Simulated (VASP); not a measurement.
# As3I (P4/mmm) in VASP: a series of runs

Runs on As3I. Level: PBE. Tasks: single point, relaxation of cell and atoms.

All numbers are computed with VASP 6.6.1; they aren't measurements. Logs are shortened: lines on timing, memory, paths and dates and some standing lists are left out, and cuts for length are marked.

## 1. The cell of the first run

Symmetry: P4/mmm, No. 123, tetragonal system. Conventional cell: a = 4.662 Å, b = 4.662 Å, c = 4.614 Å, α = 90.00°, β = 90.00°, γ = 90.00°. As (site symmetry mmm) has 8 As at 3.28 to 3.30 Å and 4 I at 3.28 Å within 4.3 Å. Within 4.3 Å of As (site symmetry 4/mmm) lie 8 As at 3.28 Å and 4 I at 3.30 Å. I (site symmetry 4/mmm) has 12 As at 3.28 to 3.30 Å within 4.3 Å.

## 2. Single point, PBE

File INCAR:

```
PREC = Accurate ; ENCUT = 520
EDIFF = 1E-6 ; ISMEAR = 0
SIGMA = 0.1 ; LREAL = False
LASPH = True ; NELM = 60
ALGO = Normal ; ISIF = 2
LWAVE = False ; LCHARG = True
GGA = PE ; LELF = True
LVHAR = True ; NBANDS = 19
```

File KPOINTS:

```
regular mesh
0
Gamma
  4 4 4
```

File POSCAR:

```
As3I
1.0
    4.6620129422      0.0000000000      0.0000000000
    0.0000000000      4.6620129422      0.0000000000
    0.0000000000      0.0000000000      4.6140939561
As I
3 1
Direct
    0.0000000000      0.5000000000      0.5000000000
    0.5000000000      0.0000000000      0.5000000000
    0.5000000000      0.5000000000      0.0000000000
    0.0000000000      0.0000000000      0.0000000000
```

Potentials or basis: VASP PAW PBE potentials, release 64 (As, I).

Launch:

```sh
$ cat potpaw_PBE.64/As/POTCAR potpaw_PBE.64/I/POTCAR > POTCAR
$ mpirun -np 1 vasp_std > vasp.out
```

OUTCAR:

```text
PREC = Accurate
   ENCUT = 520
   EDIFF = 1E-6
   ISMEAR = 0
   LREAL = False
   LASPH = True
   NELM = 60
   ISIF = 2
   GGA = PE

 ion  position               nearest neighbor table
   1  0.000  0.500  0.500-
   2  0.500  0.000  0.500-
   3  0.500  0.500  0.000-
   4  0.000  0.000  0.000-

  LATTYP: Found a simple tetragonal cell.
 ALAT       =     4.6620129422
 C/A-ratio  =     0.9897213957

  Lattice vectors:

 A1 = (   4.6620129422,   0.0000000000,   0.0000000000)
 A2 = (   0.0000000000,   4.6620129422,   0.0000000000)
 A3 = (   0.0000000000,   0.0000000000,   4.6140939561)

Analysis of symmetry for initial positions (statically):
=====================================================================
 Subroutine PRICEL returns:
 Original cell was already a primitive cell.

 Routine SETGRP: Setting up the symmetry group for a
 simple tetragonal supercell.

 Subroutine GETGRP returns: Found 16 space group operations
 (whereof 16 operations were pure point group operations)
 out of a pool of 16 trial point group operations.

The static configuration has the point symmetry D_4h.

Analysis of symmetry for dynamics (positions and initial velocities):
=====================================================================
 Subroutine PRICEL returns:
 Original cell was already a primitive cell.

 Routine SETGRP: Setting up the symmetry group for a
 simple tetragonal supercell.

 Subroutine GETGRP returns: Found 16 space group operations
 (whereof 16 operations were pure point group operations)
 out of a pool of 16 trial point group operations.

The dynamic configuration has the point symmetry D_4h.

 Subroutine INISYM returns: Found 16 space group operations
 (whereof 16 operations are pure point group operations),
 and found     1 'primitive' translations

----------------------------------------------------------------------------------------

                                     Primitive cell

  volume of cell :     100.2844

  direct lattice vectors                    reciprocal lattice vectors
     4.662012942  0.000000000  0.000000000     0.214499619  0.000000000  0.000000000
     0.000000000  4.662012942  0.000000000     0.000000000  0.214499619  0.000000000
     0.000000000  0.000000000  4.614093956     0.000000000  0.000000000  0.216727273

  length of vectors
     4.662012942  4.662012942  4.614093956     0.214499619  0.214499619  0.216727273

  position of ions in fractional coordinates (direct lattice)
     0.000000000  0.500000000  0.500000000
     0.500000000  0.000000000  0.500000000
     0.500000000  0.500000000  0.000000000
     0.000000000  0.000000000  0.000000000

  ion indices of the primitive-cell ions
   primitive index   ion index
                 1           1
                 2           2
                 3           3
                 4           4

----------------------------------------------------------------------------------------

 KPOINTS: regular mesh

Automatic generation of k-mesh.
 Grid dimensions read from file:
 generate k-points for:    4    4    4

 Generating k-lattice:

  Cartesian coordinates                     Fractional coordinates (reciprocal lattice)
     0.053624905  0.000000000  0.000000000     0.250000000  0.000000000  0.000000000
     0.000000000  0.053624905  0.000000000     0.000000000  0.250000000  0.000000000
     0.000000000  0.000000000  0.054181818     0.000000000  0.000000000  0.250000000

  Length of vectors
     0.053624905  0.053624905  0.054181818

  Shift w.r.t. Gamma in fractional coordinates (k-lattice)
     0.000000000  0.000000000  0.000000000

 Subroutine IBZKPT returns following result:
 ===========================================

 Found     18 irreducible k-points:

 Following reciprocal coordinates:
            Coordinates               Weight
  0.000000  0.000000  0.000000      1.000000
  0.250000  0.000000  0.000000      4.000000
  0.500000  0.000000  0.000000      2.000000
  0.250000  0.250000  0.000000      4.000000
  0.500000  0.250000  0.000000      4.000000
  0.500000  0.500000  0.000000      1.000000
[... 10 lines left out ...]
  0.500000  0.250000  0.500000      4.000000
  0.500000  0.500000  0.500000      1.000000
   k-points           NKPTS =     18   k-points in BZ     NKDIM =     18   number of bands    NBANDS=     19
   number of dos      NEDOS =    301   number of ions     NIONS =      4
   total plane-waves  NPLWV =  46656
   dimension x,y,z NGX =    36 NGY =   36 NGZ =   36
   dimension x,y,z NGXF=    72 NGYF=   72 NGZF=   72
   ions per type =               3   1
   NGX,Y,Z   is equivalent  to a cutoff of  12.84, 12.84, 12.97 a.u.
   NGXF,Y,Z  is equivalent  to a cutoff of  25.67, 25.67, 25.94 a.u.
 SYSTEM =  unknown system
   PREC   = accura    normal or accurate (medium, high low for compatibility)
   ISTART =      0    job   : 0-new  1-cont  2-samecut
   ICHARG =      2    charge: 1-file 2-atom 10-const
   ISPIN  =      1    spin polarized calculation?
   LNONCOLLINEAR =      F non collinear calculations
   LSORBIT =      F    spin-orbit coupling
   LASPH  =      T    aspherical Exc in radial PAW
   ENCUT  =  520.0 eV  38.22 Ry    6.18 a.u.   8.67  8.67  8.58*2*pi/ulx,y,z
   NELM   =     60;   NELMIN=  2; NELMDL= -5     # of ELM steps
   EDIFF  = 0.1E-05   stopping-criterion for ELM
   LREAL  =      F    real-space projection
   EDIFFG = 0.1E-04   stopping-criterion for IOM
   NSW    =      0    number of steps for IOM
   IBRION =     -1    ionic relax: 0-MD 1-quasi-New 2-CG
   NFREE  =      0    steps in history (QN), initial steepest desc. (CG)
   ISIF   =      2    stress and relaxation
   ISYM   =      2    0-nonsym 1-usesym 2-fastsym
   POTIM  = 0.5000    time-step for ionic-motion
   TEBEG  =    0.0;   TEEND  =   0.0 temperature during run
   PSTRESS=    0.0 pullay stress
   NELECT =      22.0000    total number of electrons
   NUPDOWN=      -1.0000    fix difference up-down
   EMIN   =  10.00;   EMAX   =-10.00  energy-range for DOS
   EFERMI =   0.00;   METHOD = LEGACY
   ISMEAR =     0;   SIGMA  =   0.10  broadening in eV -4-tet -1-fermi 0-gaus
   EFERMI_NEDOS =   21; number of points for ismear=-14 and -15
   IALGO  =     38    algorithm
   IMIX   =      4    mixing-type and parameters
     AMIX     =   0.40;   BMIX     =  1.00
     AMIX_MAG =   1.60;   BMIX_MAG =  1.00
  volume/ion in A,a.u.               =      25.07       169.19
  Fermi-wavevector in a.u.,A,eV,Ry     =   0.987350  1.865822 13.263784  0.974861
  Thomas-Fermi vector in A             =   2.118798
   LORBIT       =      0    0 simple, 1 ext, 2 COOP (PROOUT), +10 PAW based schemes
   GGA     = PE    functional components
   LHFCALC =     F    Hartree Fock is set to
   AEXX    =    0.0000 exact exchange contribution
   IVDW    =     0    specifies the selected vdW correction
   LEPSILON=     F    determine dielectric tensor
   LRPA    =     F    only Hartree local field effects (RPA)
 non-spin polarized calculation
 Gauss-broadening in eV      SIGMA  =   0.10
  energy-cutoff  :      520.00
  volume of cell :      100.28
 maximum number of plane-waves:      2721
 NGX is ok and might be reduce to    36

 number of electron      21.9999996 magnetization

 Free energy of the ion-electron system (eV)
  ---------------------------------------------------
  ext. energy  EPLUGINS =         0.00000000
  ---------------------------------------------------
  free energy    TOTEN  =       -11.97351813 eV

  energy without entropy =      -11.94136105  energy(sigma->0) =      -11.95743959

 E-fermi :   5.3766     XC(G=0):  -9.8815

 val. band max:        5.3587258960   @ k =   0.2500   0.0000   0.5000
 cond. band min:       5.3862194561   @ k =   0.0000   0.0000   0.2500
 fundamental gap:      0.0274935601
 Fermi energy:         5.3765781714

 k-point     1 :       0.0000    0.0000    0.0000
  band No.  band energies     occupation
      1      -9.3277      2.00000
      2      -5.6172      2.00000
      3      -3.8972      2.00000
      4      -3.8081      2.00000
      5       0.1235      2.00000
      6       0.1235      2.00000
[... 11 lines left out ...]
     18       9.6074      0.00000
     19      10.1776      0.00000

 k-point     2 :       0.2500    0.0000    0.0000
  band No.  band energies     occupation
      1      -9.0866      2.00000
      2      -5.9583      2.00000
      3      -4.4219      2.00000
      4      -3.7677      2.00000
      5       0.4800      2.00000
      6       0.5402      2.00000
[... 11 lines left out ...]
     18      10.9908      0.00000
     19      11.3757      0.00000

 k-point     3 :       0.5000    0.0000    0.0000
  band No.  band energies     occupation
      1      -8.7536      2.00000
      2      -6.5232      2.00000
      3      -4.6264      2.00000
      4      -3.7054      2.00000
      5       1.1178      2.00000
      6       1.1771      2.00000
[... 11 lines left out ...]
     18      12.5502      0.00000
     19      12.6540      0.00000

 k-point     4 :       0.2500    0.2500    0.0000
  band No.  band energies     occupation
      1      -8.8734      2.00000
      2      -5.9653      2.00000
      3      -4.7914      2.00000
      4      -4.0619      2.00000
      5       0.8884      2.00000
      6       1.1821      2.00000
[... 275 lines left out ...]
     18      13.2900      0.00000
     19      13.3112      0.00000

 k-point    17 :       0.5000    0.2500    0.5000
  band No.  band energies     occupation
      1      -8.3153      2.00000
      2      -5.1967      2.00000
      3      -5.1522      2.00000
      4      -5.1314      2.00000
      5       0.0175      2.00000
      6       0.0281      2.00000
[... 11 lines left out ...]
     18      13.4424      0.00000
     19      13.9225      0.00000

 k-point    18 :       0.5000    0.5000    0.5000
  band No.  band energies     occupation
      1      -8.2313      2.00000
      2      -4.9847      2.00000
      3      -4.9847      2.00000
      4      -4.9410      2.00000
      5      -0.8186      2.00000
      6      -0.7793      2.00000
[... 11 lines left out ...]
     18      12.7991      0.00000
     19      12.7994      0.00000

------------------------ aborting loop because EDIFF is reached ----------------------------------------

  FORCE on cell =-STRESS in cart. coord.  units (eV):
  Direction    XX          YY          ZZ          XY          YZ          ZX
  --------------------------------------------------------------------------------------
  -------------------------------------------------------------------------------------
  Total       -2.9150954     -2.9150954     -3.8429827      0.0000000      0.0000000      0.0000000
  in kB      -46.5725444    -46.5725444    -61.3967853      0.0000000      0.0000000      0.0000000
  external PRESSURE =     -51.5139581 kB  Pullay stress =       0.0000000 kB

 VOLUME and BASIS-vectors are now :
 -----------------------------------------------------------------------------
  energy-cutoff  :      520.00
  volume of cell :      100.28
      direct lattice vectors                 reciprocal lattice vectors
     4.662012942  0.000000000  0.000000000     0.214499619  0.000000000  0.000000000
     0.000000000  4.662012942  0.000000000     0.000000000  0.214499619  0.000000000
     0.000000000  0.000000000  4.614093956     0.000000000  0.000000000  0.216727273

 POSITION                                       TOTAL-FORCE (eV/Angst)
 -----------------------------------------------------------------------------------
      0.00000      2.33101      2.30705         0.000000      0.000000      0.000000
      2.33101      0.00000      2.30705         0.000000      0.000000      0.000000
      2.33101      2.33101      0.00000         0.000000      0.000000      0.000000
      0.00000      0.00000      0.00000         0.000000      0.000000      0.000000
 -----------------------------------------------------------------------------------
    total drift:                                0.000000      0.000000      0.000000

  FREE ENERGIE OF THE ION-ELECTRON SYSTEM (eV)
  ---------------------------------------------------
  free  energy   TOTEN  =       -11.9735181299 eV

  energy  without entropy=      -11.9413610529  energy(sigma->0) =      -11.95743959
```

Wall time 24 s (1 thread of Intel Xeon Platinum 8488C (Sapphire Rapids), shared host); peak memory 0.21 GiB.

What came out:

* Free energy: -11.9735 eV
* Pressure: -5.2 GPa
* Band gap on the k mesh: zero (bands 11 and 12 overlap by 2.51 eV)

Stress tensor (GPa, compression positive):
```
-4.66  0.00  0.00
 0.00 -4.66  0.00
 0.00  0.00 -6.14
```

Levels at points of the mesh, in eV from the Fermi level:
```tsv
k point	band 8	band 9	band 10	band 11	band 12	band 13	band 14	band 15
(0.00, 0.00, 0.00)	-0.87	-0.87	-0.85	0.07	0.08	0.08	3.35	3.35
(0.50, 0.00, 0.00)	-2.80	-2.79	-1.41	-0.61	-0.49	0.65	0.69	1.53
(0.50, 0.50, 0.00)	-3.03	-2.62	-1.40	-1.40	-1.15	1.44	1.44	2.20
(0.00, 0.00, 0.50)	-2.86	-2.83	-1.47	-0.57	-0.46	0.63	0.63	1.46
(0.50, 0.00, 0.50)	-3.08	-2.70	-1.46	-1.41	-1.21	1.51	1.51	2.34
(0.50, 0.50, 0.50)	-5.07	1.20	1.20	1.29	2.38	2.50	2.50	2.58
```

Caveat: the cell stands under tension; spin-orbit coupling is left out, which moves the levels of the heavy elements.

## 3. Relaxation of cell and atoms, PBE

File INCAR:

```
SYSTEM = As3I
PREC = Accurate
ENCUT = 600
EDIFF = 1E-6
ISMEAR = 0
SIGMA = 0.1
LREAL = .False.
LASPH = .True.
NELM = 100
ALGO = Normal
ISIF = 3
LWAVE = .False.
LCHARG = .False.
GGA = PE
IBRION = 2
NSW = 90
EDIFFG = -0.04
```

File KPOINTS:

```
Automatic mesh
0
Gamma
  4 4 4
  0 0 0
```

POSCAR is that of step 2.

Potentials or basis: VASP PAW PBE potentials, release 64 (As, I).

Launch:

```sh
$ cat potpaw_PBE.64/As/POTCAR potpaw_PBE.64/I/POTCAR > POTCAR
$ mpirun -np 1 vasp_std > vasp.out
```

Run time: 4 min. Hardware: 1 thread of Intel Xeon Platinum 8488C (Sapphire Rapids), shared host; peak memory 0.26 GiB.

The run converged. Its results:

| Item | Value |
| --- | --- |
| Free energy | -12.6066 eV |
| Relaxed volume | 22.25 Å³/atom |
| Relaxed cell | a = 4.902 Å, b = 4.902 Å, c = 3.705 Å, α = 90.00°, β = 90.00°, γ = 90.00° |
| Space group after relaxing (to 0.1 Å) | P4/mmm (No. 123) |
| Energy gained by relaxing | 158.2 meV/atom |
| Ionic steps | 14 |
| Pressure after relaxing | 0.1 GPa |
| Band gap on the k mesh | zero (bands 11 and 12 overlap by 2.76 eV) |

Stress tensor (GPa, compression positive):
```
 0.14  0.00  0.00
 0.00  0.14  0.00
 0.00  0.00 -0.02
```

The path:
```csv
step,energy change (eV),largest force (eV/Å),pressure (GPa),volume (Å³)
1,0.0000,0.0000,-5.15,100.28
2,-0.1913,0.0000,0.70,89.03
3,-0.1924,0.0000,0.20,89.73
4,-0.2203,0.0000,0.29,89.45
5,-0.3327,0.0000,0.62,88.48
6,-0.5767,0.0000,2.39,85.84
7,-0.2691,0.0000,13.06,77.62
8,-0.5723,0.0000,3.94,84.32
9,-0.5908,0.0000,3.22,85.02
10,-0.6035,0.0000,2.75,85.57
11,-0.6095,0.0000,2.24,86.27
12,-0.6180,0.0000,1.78,86.82
13,-0.6320,0.0000,0.49,88.46
14,-0.6329,0.0000,0.09,89.01
```

Final structure:
```
As I
1.0
     4.90186    0.00000    0.00000
     0.00000    4.90186    0.00000
     0.00000    0.00000    3.70454
As I
3 1
Direct
  0.00000 0.50000 0.50000
  0.50000 0.00000 0.50000
  0.50000 0.50000 0.00000
  0.00000 0.00000 0.00000
```

Levels at points of the mesh, in eV from the Fermi level:
| k point | band 7 | band 8 | band 9 | band 10 | band 11 | band 12 | band 13 | band 14 | band 15 |
| --- | --- | --- | --- | --- | --- | --- | --- | --- | --- |
| (0.00, 0.00, 0.00) | -3.86 | -2.28 | -2.28 | 0.02 | 0.80 | 2.17 | 2.17 | 3.11 | 3.67 |
| (0.50, 0.00, 0.00) | -3.10 | -2.41 | -1.40 | -0.90 | -0.28 | -0.27 | 1.39 | 2.35 | 2.55 |
| (0.50, 0.50, 0.00) | -2.46 | -1.64 | -1.01 | -0.25 | -0.25 | 0.21 | 0.37 | 0.37 | 0.51 |
| (0.00, 0.00, 0.50) | -4.03 | -3.15 | -3.15 | -2.79 | -0.79 | -0.66 | -0.03 | -0.03 | 0.51 |
| (0.50, 0.00, 0.50) | -3.92 | -3.81 | -3.51 | -2.06 | -1.57 | -1.53 | 1.59 | 1.87 | 2.69 |
| (0.50, 0.50, 0.50) | -6.61 | -5.56 | 0.44 | 0.44 | 1.23 | 1.67 | 2.58 | 3.39 | 3.39 |

Caveat: a cell axis changed by over 15 % at a fixed basis, so the end point is rough; spin-orbit coupling is left out, which moves the levels of the heavy elements.

The gap in the log of VASP goes by the Fermi energy; the results here count the filled bands.